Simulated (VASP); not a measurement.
**Cr: electric field gradients with PBE**

Cr:

```
Cr
1.0
     0.00000    1.79894    1.79894
     1.79894    0.00000    1.79894
     1.79894    1.79894    0.00000
Cr
1
Direct
  0.00000 0.00000 0.00000
```

This isn't the form of Cr at room conditions, which is bcc.

```
Program                : VASP 6.6.1
Task                   : electric field gradients
Functional             : PBE
Potentials or basis    : VASP PAW PBE potentials, release 64 (Cr_pv)
Cutoff                 : 520 eV
k mesh                 : 20 × 20 × 20
Occupations            : fermi-dirac, width 0.05 eV
Spin                   : collinear spin, ferromagnetic start
Starting moments       : [3.0] μB
Dipole correction      : no
Further INCAR settings : ALGO = Normal; EDIFF = 1e-08; NBANDS = 16
```

```yaml
Pressure: 4.5 GPa
Band_gap_on_the_k_mesh: zero (filled and empty bands overlap)
Net_moment: 0.00 μB per cell
Largest_electric_field_gradient_by_atom: under 0.05 V/Å² on every atom
Valence_electrons_inside_the_program's_atomic_spheres: Cr 11.05
```

Levels at points of the mesh, in eV from the Fermi level:
Spin up:
| k point | band 2 | band 3 | band 4 | band 5 | band 6 | band 7 | band 8 | band 9 | band 10 | band 11 |
| --- | --- | --- | --- | --- | --- | --- | --- | --- | --- | --- |
| (0.00, 0.00, 0.00) | -42.33 | -42.33 | -7.57 | -0.44 | -0.44 | -0.44 | 1.37 | 1.37 | 7.55 | 19.93 |
| (0.50, 0.00, 0.00) | -42.44 | -42.44 | -3.98 | -0.57 | -0.57 | 0.87 | 2.60 | 2.60 | 7.54 | 9.61 |
| (0.50, 0.50, 0.00) | -42.64 | -42.64 | -4.21 | -3.36 | 2.57 | 2.93 | 2.93 | 3.81 | 7.55 | 12.62 |
Spin down:
| k point | band 2 | band 3 | band 4 | band 5 | band 6 | band 7 | band 8 | band 9 | band 10 | band 11 |
| --- | --- | --- | --- | --- | --- | --- | --- | --- | --- | --- |
| (0.00, 0.00, 0.00) | -42.33 | -42.33 | -7.57 | -0.44 | -0.44 | -0.44 | 1.37 | 1.37 | 7.55 | 19.93 |
| (0.50, 0.00, 0.00) | -42.44 | -42.44 | -3.98 | -0.57 | -0.57 | 0.87 | 2.60 | 2.60 | 7.54 | 9.61 |
| (0.50, 0.50, 0.00) | -42.64 | -42.64 | -4.21 | -3.36 | 2.57 | 2.93 | 2.93 | 3.81 | 7.55 | 12.62 |

It took 2.6 min on 1 thread of Intel(R) Xeon(R) Platinum 8259CL CPU @ 2.50GHz (Skylake/Cascade Lake), on a shared host, peak memory 0.19 GiB.

Caveat: the cell stands under pressure; the moments typed at the start vanished in this run.
